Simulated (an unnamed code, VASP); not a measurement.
## SrZrO2 in VASP and in the unnamed code

File INCAR:

```
PREC     = Accurate       # precision mode
ENCUT    = 600            # plane-wave cutoff, eV
EDIFF    = 1E-6           # SCF threshold, eV
ISMEAR   = 0              # smearing method
SIGMA    = 0.1            # smearing width, eV
LREAL    = F              # projectors in reciprocal space
LASPH    = T              # aspherical terms in the spheres
NELM     = 100            # most SCF steps
ALGO     = Normal         # electronic algorithm
ISIF     = 3              # what is computed and relaxed
LWAVE    = F              # write WAVECAR
LCHARG   = F              # write CHGCAR
GGA      = PE             # functional
IBRION   = 2              # ionic algorithm
NSW      = 100            # ionic steps
EDIFFG   = -0.01          # ionic threshold
```

File KPOINTS:

```
regular mesh
0
Gamma
  8 8 10
```

POSCAR

```
SrZrO2
1.0
    4.2267771018      0.0000000000      0.0000000000
    0.0000000000      4.2267771018      0.0000000000
    0.0000000000      0.0000000000      3.6382280474
Sr Zr O
1 1 2
Direct
    0.5000000000      0.5000000000      0.5000000000
    0.0000000000      0.0000000000      0.0000000000
    0.5000000000      0.0000000000      0.9999980573
    0.0000000000      0.5000000000      0.0000019427
```

Input for the unnamed code:

```yaml
crystal:
  lattice:
    - [4.2267771018, 0.0, 0.0]
    - [0.0, 4.2267771018, 0.0]
    - [0.0, 0.0, 3.6382280474]
  atoms:
    - { symbol: Sr, position: [0.5, 0.5, 0.5] }
    - { symbol: Zr, position: [0.0, 0.0, 0.0] }
    - { symbol: O, position: [0.5, 0.0, 0.9999980573] }
    - { symbol: O, position: [0.0, 0.5, 1.9427e-06] }
basis:
  ecutwfc: 420
kpoints:
  mp_grid: { grid: [8, 8, 10] }
hamiltonian:
  xc: pbe
scf:
  occupations: { method: gaussian, width: 0.1 }
output:
  forces: true
  stress: true
  eigenvalues: true
relax:
  adjacent_minimum: "off"
  f_tol: 0.01
  max_steps: 80
  cell: { stress_tol: 0.05 }
```

Change from the starting cell: species swapped into the Ga2BiAs type (P-4m2, No. 115).

Alike in both runs: task relaxation of cell and atoms; functional PBE; k mesh 8 × 8 × 10; occupations gaussian, width 0.1 eV; no spin polarisation.

```csv
,VASP,unnamed code
version,VASP 6.6.1,unnamed code
potentials or method,"VASP PAW PBE potentials, release 64 (Sr_sv, Zr_sv, O)","scalar-relativistic, plane waves, PAW"
plane-wave cutoff (eV),600,420
valence electrons in the cell,34,34
```

The unnamed code gave:

- gap on the k mesh at the Fermi level, each at its own relaxed structure (eV): none
- relaxed volume (Å³/atom): 16.30
- relaxed length of the cell vector where the two differ most in proportion (Å): 3.657

What did VASP give for the same quantities?

gap on the k mesh at the Fermi level, each at its own relaxed structure (eV): none; relaxed volume (Å³/atom): 16.34; relaxed length of the cell vector where the two differ most in proportion (Å): 3.661.

A gap of «none» marks a metal or a gap that the smearing closes. The unnamed code's warnings: structure snapped to symmetry.

How long it took:

- unnamed code: 65 s of wall time on 1 thread of an Intel Xeon at 2.5 GHz (Skylake/Cascade Lake), started by `dft run input.yaml --threads 1 --pin off --max-ram 2560MiB --backend cpu --events-out ev --progress --plain --runs-dir out`.

Each run was timed once on a host shared with other jobs, which can slow it. The unnamed code's time covers its whole relaxation, of 5 steps. The unnamed code was a development build. These times show the scale of the cost.
